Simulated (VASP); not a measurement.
Here is a VASP 6.6.1 calculation.

Contents of INCAR:

```
ALGO     = Normal         # electronic algorithm
EDIFF    = 1E-6           # SCF threshold, eV
EDIFFG   = -0.08          # ionic threshold
ENCUT    = 600            # plane-wave cutoff, eV
GGA      = PE             # functional
IBRION   = 2              # ionic algorithm
ISIF     = 3              # what is computed and relaxed
ISMEAR   = 0              # smearing method
ISPIN    = 2              # spin polarisation
LASPH    = T              # aspherical terms in the spheres
LCHARG   = F              # write CHGCAR
LMAXMIX  = 4              # l up to which the mixer works
LORBIT   = 11             # projections on sites
LREAL    = F              # projectors in reciprocal space
LWAVE    = F              # write WAVECAR
MAGMOM   = 0 1 1 1 0 0 0 0 # initial moments
NELM     = 150            # most SCF steps
NSW      = 36             # ionic steps
PREC     = Accurate       # precision mode
SIGMA    = 0.15           # smearing width, eV
```

The input KPOINTS:

```
k-points
0
Gamma
  3 3 3
```

File POSCAR:

```
TaRh3N4
1.0
    4.5400000000      0.0000000000      0.0000000000
    0.0000000000      4.5400000000      0.0000000000
    0.0000000000      0.0000000000      4.5400000000
Ta Rh N
1 3 4
Direct
    0.0000000000      0.0000000000      0.0000000000
    0.5000000000      0.0000000000      0.5000000000
    0.5000000000      0.5000000000      0.0000000000
    0.0000000000      0.5000000000      0.5000000000
    0.5000000000      0.0000000000      0.0000000000
    0.5000000000      0.5000000000      0.5000000000
    0.0000000000      0.5000000000      0.0000000000
    0.0000000000      0.0000000000      0.5000000000
```

Potentials or basis: VASP PAW PBE potentials, release 64 (Ta_pv, Rh_pv, N).

The run is started by

```console
$ cat potpaw_PBE.64/Ta_pv/POTCAR potpaw_PBE.64/Rh_pv/POTCAR potpaw_PBE.64/N/POTCAR > POTCAR
$ mpirun -np 1 vasp_std > vasp.out
```

(1) What does it give for the relaxed volume?

(2) What does it give for the band gap on the k mesh?

## Answers

(1) 10.33 Å³/atom.

(2) zero (filled and empty bands overlap).

Caveat: the k points lie up to 0.48 Å⁻¹ apart in the final cell, too coarse for converged energies and pressures of a metal; spin-orbit coupling is left out, which moves the levels of the heavy elements.

The PBE cell relaxation behind this (8 atoms in its input) took 4.1 min on one MPI rank of Intel Xeon 8259CL. The host was shared with other jobs, which can slow a run.
